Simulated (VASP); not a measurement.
# V (P6_3/mmc) in VASP: notebook

V is run at these levels: HSE06, PBEsol-based global hybrid with 25 % exact exchange, r2SCAN; tasks: single point.

Everything below comes from runs of VASP 6.6.1. Logs are shortened: lines on timing, memory, paths and dates and some standing lists are left out, and cuts for length are marked.

### Step 1. The cell of the first run

Symmetry: P6_3/mmc, No. 194, hexagonal system. Conventional cell: a = 2.591 Å, b = 2.591 Å, c = 4.632 Å, α = 90.00°, β = 90.00°, γ = 120.00°. Within 3.4 Å of V (site symmetry -6m2) lie 12 V at 2.59 to 2.76 Å.

This isn't the form of V at room conditions, which is bcc.

### Step 2. Single point, HSE06, collinear spin, ferromagnetic start

POSCAR reads:

```
V
1.0
    2.5907211811      0.0000000000      0.0000000000
   -1.2953605905      2.2436303570      0.0000000000
    0.0000000000      0.0000000000      4.6321220206
V
2
Direct
    0.3333333333      0.6666666667      0.2500000000
    0.6666666667      0.3333333333      0.7500000000
```

INCAR.step1 reads:

```
PREC = Accurate
ENCUT = 400
EDIFF = 1E-5
ISMEAR = -1
SIGMA = 0.05
LREAL = F
LASPH = T
NELM = 200
ALGO = Normal
ISIF = 2
LWAVE = T
LCHARG = F
ISPIN = 2
MAGMOM = 2 2
LORBIT = 11
LMAXMIX = 4
NBANDS = 24
GGA = PE
GGA_COMPAT = F
```

INCAR.step2 reads:

```
PREC = Accurate
ENCUT = 400
EDIFF = 1E-6
ISMEAR = -1
SIGMA = 0.05
LREAL = F
LASPH = T
NELM = 200
ALGO = Normal
ISIF = 2
LWAVE = F
LCHARG = F
ISPIN = 2
MAGMOM = 2 2
LORBIT = 11
LMAXMIX = 4
GGA = PE
LHFCALC = T
HFSCREEN = 0.2079
PRECFOCK = Normal
NBANDS = 24
ISTART = 1
GGA_COMPAT = F
```

KPOINTS reads:

```
Automatic mesh
0
Gamma
  6 6 3
```

Potentials or basis: VASP PAW PBE potentials, release 64 (V_sv).

Command:

```
$ cat potpaw_PBE.64/V_sv/POTCAR > POTCAR
$ cp INCAR.step1 INCAR
$ mpirun -np 1 vasp_std > vasp.out
$ cp INCAR.step2 INCAR
$ mpirun -np 1 vasp_std > vasp.out
```

OUTCAR:

```text
PREC = Accurate
   ENCUT = 400
   EDIFF = 1E-6
   ISMEAR = -1
   LREAL = F
   LASPH = T
   NELM = 200
   ISIF = 2
   ISPIN = 2
   LORBIT = 11
   GGA = PE
   LHFCALC = T
   HFSCREEN = 0.2079
   PRECFOCK = Normal
   ISTART = 1

 ion  position               nearest neighbor table
   1  0.333  0.667  0.250-   2 2.76   2 2.76   2 2.76   2 2.76   2 2.76   2 2.76
   2  0.667  0.333  0.750-   1 2.76   1 2.76   1 2.76   1 2.76   1 2.76   1 2.76

  LATTYP: Found a hexagonal cell.
 ALAT       =     2.5907211811
 C/A-ratio  =     1.7879662445

  Lattice vectors:

 A1 = (   2.5907211811,   0.0000000000,   0.0000000000)
 A2 = (  -1.2953605905,   2.2436303570,   0.0000000000)
 A3 = (   0.0000000000,   0.0000000000,   4.6321220206)

Analysis of symmetry for initial positions (statically):
=====================================================================
 Subroutine PRICEL returns:
 Original cell was already a primitive cell.

 Routine SETGRP: Setting up the symmetry group for a
 hexagonal supercell.

 Subroutine GETGRP returns: Found 24 space group operations
 (whereof 12 operations were pure point group operations)
 out of a pool of 24 trial point group operations.

The static configuration has the point symmetry D_3d.
 The point group associated with its full space group is D_6h.

Analysis of symmetry for dynamics (positions and initial velocities):
=====================================================================
 Subroutine PRICEL returns:
 Original cell was already a primitive cell.

 Routine SETGRP: Setting up the symmetry group for a
 hexagonal supercell.

 Subroutine GETGRP returns: Found 24 space group operations
 (whereof 12 operations were pure point group operations)
 out of a pool of 24 trial point group operations.

The dynamic configuration has the point symmetry D_3d.
 The point group associated with its full space group is D_6h.

Analysis of structural, dynamic, and magnetic symmetry:
=====================================================================
 Subroutine PRICEL returns:
 Original cell was already a primitive cell.

 Routine SETGRP: Setting up the symmetry group for a
 hexagonal supercell.

 Subroutine GETGRP returns: Found 24 space group operations
 (whereof 12 operations were pure point group operations)
 out of a pool of 24 trial point group operations.

The overall configuration has the point symmetry D_3d.
 The point group associated with its full space group is D_6h.

 Subroutine INISYM returns: Found 24 space group operations
 (whereof 12 operations are pure point group operations),
 and found     1 'primitive' translations

----------------------------------------------------------------------------------------

                                     Primitive cell

  volume of cell :      26.9248

  direct lattice vectors                    reciprocal lattice vectors
     2.590721181  0.000000000  0.000000000     0.385992907  0.222853109  0.000000000
    -1.295360591  2.243630357  0.000000000     0.000000000  0.445706218  0.000000000
     0.000000000  0.000000000  4.632122021     0.000000000  0.000000000  0.215883778

  length of vectors
     2.590721181  2.590721181  4.632122021     0.445706218  0.445706218  0.215883778

  position of ions in fractional coordinates (direct lattice)
     0.333333333  0.666666667  0.250000000
     0.666666667  0.333333333  0.750000000

  ion indices of the primitive-cell ions
   primitive index   ion index
                 1           1
                 2           2

----------------------------------------------------------------------------------------

 KPOINTS: Automatic mesh

Automatic generation of k-mesh.
 Grid dimensions read from file:
 generate k-points for:    6    6    3

 Generating k-lattice:

  Cartesian coordinates                     Fractional coordinates (reciprocal lattice)
     0.064332151  0.037142185  0.000000000     0.166666667  0.000000000  0.000000000
     0.000000000  0.074284370  0.000000000     0.000000000  0.166666667  0.000000000
     0.000000000  0.000000000  0.071961259     0.000000000  0.000000000  0.333333333

  Length of vectors
     0.074284370  0.074284370  0.071961259

  Shift w.r.t. Gamma in fractional coordinates (k-lattice)
     0.000000000  0.000000000  0.000000000

 Subroutine IBZKPT returns following result:
 ===========================================

 Found     14 irreducible k-points:

 Following reciprocal coordinates:
            Coordinates               Weight
  0.000000  0.000000  0.000000      1.000000
  0.166667 -0.000000  0.000000      6.000000
  0.333333 -0.000000  0.000000      6.000000
  0.500000  0.000000  0.000000      3.000000
  0.166667  0.166667  0.000000      6.000000
  0.333333  0.166667  0.000000     12.000000
  0.333333  0.333333  0.000000      2.000000
  0.000000  0.000000  0.333333      2.000000
  0.166667 -0.000000  0.333333     12.000000
  0.333333 -0.000000  0.333333     12.000000
  0.500000  0.000000  0.333333      6.000000
  0.166667  0.166667  0.333333     12.000000
  0.333333  0.166667  0.333333     24.000000
  0.333333  0.333333  0.333333      4.000000
   k-points           NKPTS =     14   k-points in BZ     NKDIM =    108   number of bands    NBANDS=     24
   number of dos      NEDOS =    301   number of ions     NIONS =      2
   total plane-waves  NPLWV =   9720
   dimension x,y,z NGX =    18 NGY =   18 NGZ =   30
   dimension x,y,z NGXF=    36 NGYF=   36 NGZF=   60
   ions per type =               2
   NGX,Y,Z   is equivalent  to a cutoff of  11.55, 11.55, 10.77 a.u.
   NGXF,Y,Z  is equivalent  to a cutoff of  23.10, 23.10, 21.53 a.u.
 SYSTEM =  unknown system
   PREC   = accura    normal or accurate (medium, high low for compatibility)
   ISTART =      1    job   : 0-new  1-cont  2-samecut
   ICHARG =      0    charge: 1-file 2-atom 10-const
   ISPIN  =      2    spin polarized calculation?
   LNONCOLLINEAR =      F non collinear calculations
   LSORBIT =      F    spin-orbit coupling
   LASPH  =      T    aspherical Exc in radial PAW
   ENCUT  =  400.0 eV  29.40 Ry    5.42 a.u.   4.22  4.22  7.55*2*pi/ulx,y,z
   NELM   =    200;   NELMIN=  2; NELMDL=  0     # of ELM steps
   EDIFF  = 0.1E-05   stopping-criterion for ELM
   LREAL  =      F    real-space projection
   EDIFFG = 0.1E-04   stopping-criterion for IOM
   NSW    =      0    number of steps for IOM
   IBRION =     -1    ionic relax: 0-MD 1-quasi-New 2-CG
   NFREE  =      0    steps in history (QN), initial steepest desc. (CG)
   ISIF   =      2    stress and relaxation
   ISYM   =      3    0-nonsym 1-usesym 2-fastsym
   POTIM  = 0.5000    time-step for ionic-motion
   TEBEG  =    0.0;   TEEND  =   0.0 temperature during run
   PSTRESS=    0.0 pullay stress
   NELECT =      26.0000    total number of electrons
   NUPDOWN=      -1.0000    fix difference up-down
   EMIN   =  10.00;   EMAX   =-10.00  energy-range for DOS
   EFERMI =   0.00;   METHOD = LEGACY
   ISMEAR =    -1;   SIGMA  =   0.05  broadening in eV -4-tet -1-fermi 0-gaus
   EFERMI_NEDOS =   21; number of points for ismear=-14 and -15
   IALGO  =     38    algorithm
   IMIX   =      1    mixing-type and parameters
     AMIX     =   0.40;   BMIX     =  1.00
     AMIX_MAG =   1.60;   BMIX_MAG =  1.00
  volume/ion in A,a.u.               =      13.46        90.85
  Fermi-wavevector in a.u.,A,eV,Ry     =   1.618137  3.057836 35.625051  2.618367
  Thomas-Fermi vector in A             =   2.712449
   LORBIT       =     11    0 simple, 1 ext, 2 COOP (PROOUT), +10 PAW based schemes
   GGA     = PE    functional components
   LHFCALC =     T    Hartree Fock is set to
   PRECFOCK=normal    Normal, Fast or Accurate (Low or Medium for compatibility)
   ENCUT4O =  -1.0   cutoff for four orbital integrals eV
   NKREDX  =     1    reduce k-point grid by
   NKREDY  =     1    reduce k-point grid by
   NKREDZ  =     1    reduce k-point grid by
   AEXX    =    0.2500 exact exchange contribution
   HFSCREEN=    0.2079 screening length (either q_TF or 0.3 A-1)
   HFSCREENC=   0.2079 screening length for correlation (either q_TF or 0.3 A-1)
   ENCUTFOCK=  -1.0 apply spherical cutoff to Coloumb kernel
   IVDW    =     0    specifies the selected vdW correction
   LEPSILON=     F    determine dielectric tensor
   LRPA    =     F    only Hartree local field effects (RPA)
 spin polarized calculation
  energy-cutoff  :      400.00
  volume of cell :       26.92
 maximum number of plane-waves:       513
 NGX is ok and might be reduce to    18

 number of electron      25.9999977 magnetization       0.0000164

 number of electron      25.9999977 magnetization      -0.0006537

 Free energy of the ion-electron system (eV)
  ---------------------------------------------------
  ext. energy  EPLUGINS =         0.00000000
  ---------------------------------------------------
  free energy    TOTEN  =       -21.17868587 eV

  energy without entropy =      -21.16269269  energy(sigma->0) =      -21.17068928

 E-fermi :  10.0671     XC(G=0): -10.5309

 val. band max:       10.0369338543   @ k =   0.3333   0.1667   0.0000
 cond. band min:      10.1059180863   @ k =   0.1667  -0.0000   0.0000
 fundamental gap:      0.0689842320
 Fermi energy:        10.0670642297

 spin component 1

 k-point     1 :       0.0000    0.0000    0.0000
  band No.  band energies     occupation
      1     -59.1276      1.00000
      2     -58.9856      1.00000
      3     -31.6116      1.00000
      4     -30.7876      1.00000
      5     -30.7463      1.00000
      6     -30.7463      1.00000
[... 16 lines left out ...]
     23      29.1822      0.00000
     24      31.6557      0.00000

 k-point     2 :       0.1667   -0.0000    0.0000
  band No.  band energies     occupation
      1     -59.0722      1.00000
      2     -58.9482      1.00000
      3     -31.5180      1.00000
      4     -30.9992      1.00000
      5     -30.9320      1.00000
      6     -30.8086      1.00000
[... 16 lines left out ...]
     23      30.3850      0.00000
     24      31.0711      0.00000
[... 295 lines left out ...]
     23      24.6813      0.00000
     24      26.2036      0.00000

 k-point    14 :       0.3333    0.3333    0.3333
  band No.  band energies     occupation
      1     -58.8469      1.00000
      2     -58.8469      1.00000
      3     -31.4624      1.00000
      4     -31.4624      1.00000
      5     -31.4393      1.00000
      6     -31.3376      1.00000
[... 16 lines left out ...]
     23      23.0828      0.00000
     24      23.0828      0.00000
 Fermi energy:        10.0670642297

 spin component 2

 k-point     1 :       0.0000    0.0000    0.0000
  band No.  band energies     occupation
      1     -59.1279      1.00000
      2     -58.9858      1.00000
      3     -31.6120      1.00000
      4     -30.7880      1.00000
      5     -30.7465      1.00000
      6     -30.7465      1.00000
[... 16 lines left out ...]
     23      29.1822      0.00000
     24      31.6556      0.00000

 k-point     2 :       0.1667   -0.0000    0.0000
  band No.  band energies     occupation
      1     -59.0725      1.00000
      2     -58.9485      1.00000
      3     -31.5184      1.00000
      4     -30.9994      1.00000
      5     -30.9322      1.00000
      6     -30.8088      1.00000
[... 16 lines left out ...]
     23      30.3847      0.00000
     24      31.0710      0.00000
[... 295 lines left out ...]
     23      24.6811      0.00000
     24      26.2034      0.00000

 k-point    14 :       0.3333    0.3333    0.3333
  band No.  band energies     occupation
      1     -58.8472      1.00000
      2     -58.8472      1.00000
      3     -31.4626      1.00000
      4     -31.4626      1.00000
      5     -31.4395      1.00000
      6     -31.3379      1.00000
[... 16 lines left out ...]
     23      23.0824      0.00000
     24      23.0824      0.00000

------------------------ aborting loop because EDIFF is reached ----------------------------------------

  FORCE on cell =-STRESS in cart. coord.  units (eV):
  Direction    XX          YY          ZZ          XY          YZ          ZX
  --------------------------------------------------------------------------------------
  -------------------------------------------------------------------------------------
  Total       -0.2097527     -0.2097527     -0.2255673     -0.0000000     -0.0000000      0.0000000
  in kB      -12.4814833    -12.4814833    -13.4225421     -0.0000000     -0.0000000      0.0000000
  external PRESSURE =     -12.7951696 kB  Pullay stress =       0.0000000 kB

 VOLUME and BASIS-vectors are now :
 -----------------------------------------------------------------------------
  energy-cutoff  :      400.00
  volume of cell :       26.92
      direct lattice vectors                 reciprocal lattice vectors
     2.590721181  0.000000000  0.000000000     0.385992907  0.222853109  0.000000000
    -1.295360591  2.243630357  0.000000000     0.000000000  0.445706218  0.000000000
     0.000000000  0.000000000  4.632122021     0.000000000  0.000000000  0.215883778

 POSITION                                       TOTAL-FORCE (eV/Angst)
 -----------------------------------------------------------------------------------
     -0.00000      1.49575      1.15803         0.000000     -0.000000      0.000000
      1.29536      0.74788      3.47409        -0.000000      0.000000     -0.000000
 -----------------------------------------------------------------------------------
    total drift:                                0.000000      0.000000      0.000000

  FREE ENERGIE OF THE ION-ELECTRON SYSTEM (eV)
  ---------------------------------------------------
  free  energy   TOTEN  =       -21.1786858743 eV

  energy  without entropy=      -21.1626926926  energy(sigma->0) =      -21.17068928

 total charge

# of ion       s       p       d       tot
------------------------------------------
    1        2.354   6.247   3.020  11.621
    2        2.354   6.247   3.020  11.621
--------------------------------------------------
tot          4.708  12.494   6.039  23.241

 magnetization (x)

# of ion       s       p       d       tot
------------------------------------------
    1        0.000  -0.000  -0.000  -0.000
    2        0.000  -0.000  -0.000  -0.000
--------------------------------------------------
tot          0.000  -0.000  -0.001  -0.001
```

Wall time 50 min (1 thread of Intel Xeon 8259CL, shared host); peak memory 0.25 GiB.

Results:

* Free energy: -21.1787 eV
* Pressure: -1.3 GPa
* Band gap on the k mesh: zero (filled and empty bands overlap)
* Net moment: 0.00 μB per cell
* Valence electrons inside the program's atomic spheres: V 11.62

Levels at points of the mesh, in eV from the Fermi level:
Spin up:
```tsv
k point	band 11	band 12	band 13	band 14	band 15	band 16
(0.00, 0.00, 0.00)	-1.03	-0.60	0.58	0.58	1.09	1.09
(0.50, 0.00, 0.00)	-3.23	-0.70	-0.10	0.24	1.30	4.20
```
Spin down:
| k point | band 10 | band 11 | band 12 | band 13 | band 14 | band 15 | band 16 | band 17 |
| --- | --- | --- | --- | --- | --- | --- | --- | --- |
| (0.00, 0.00, 0.00) | -4.54 | -1.03 | -0.60 | 0.57 | 0.57 | 1.09 | 1.09 | 2.82 |
| (0.50, 0.00, 0.00) | -3.66 | -3.23 | -0.70 | -0.10 | 0.24 | 1.30 | 4.20 | 4.33 |

Caveat: the k points lie up to 0.47 Å⁻¹ apart, too coarse for converged energies and pressures of a metal; the moments typed at the start vanished in this run; the PAW data sets were made with another functional, which shifts forces and pressure a little.

[end of part 1 of 2]

The gap in the log of VASP goes by the Fermi energy; the results here count the filled bands.